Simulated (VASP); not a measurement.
LaHf7O15 (a cell with a defect), 23 atoms in the cell. The cell holds a defect, 23 atoms: a = 7.471 Å, b = 6.784 Å, c = 7.336 Å, α = 63.75°, β = 65.72°, γ = 61.72°. 

* Program: VASP 6.6.1
* Task: single point
* Functional: HSE06
* Potentials or basis: VASP PAW PBE potentials, release 64 (Hf_pv, La, O)
* Cutoff: 520 eV
* k mesh: 1 × 1 × 1, shifted
* Occupations: fermi-dirac, width 0.01 eV
* Spin: no spin polarisation
* Dipole correction: no
* Grid for exact exchange (PRECFOCK): Fast
* Charge: 1
* Further INCAR settings: ALGO = Normal; EDIFF = 1e-06; NBANDS = 102; NELECT = 170.0
* Share of exact exchange: 0.25
* Screening parameter: 0.2079 1/Å

Potentials or basis: VASP PAW PBE potentials, release 64 (Hf_pv, La, O).

Launch:

```console
$ cat potpaw_PBE.64/Hf_pv/POTCAR potpaw_PBE.64/La/POTCAR potpaw_PBE.64/O/POTCAR > POTCAR
$ cp INCAR.step1 INCAR
$ mpirun -np 1 vasp_std > vasp.out
$ cp INCAR.step2 INCAR
$ mpirun -np 1 vasp_std > vasp.out
```

Hardware: 1 thread of Intel Xeon 8259CL, with other jobs on the host.

How long does it take, and how much memory?

It took 63 min on 1 thread of Intel Xeon 8259CL, with other jobs on the host, peak memory 0.61 GiB. Counts: k points 2.
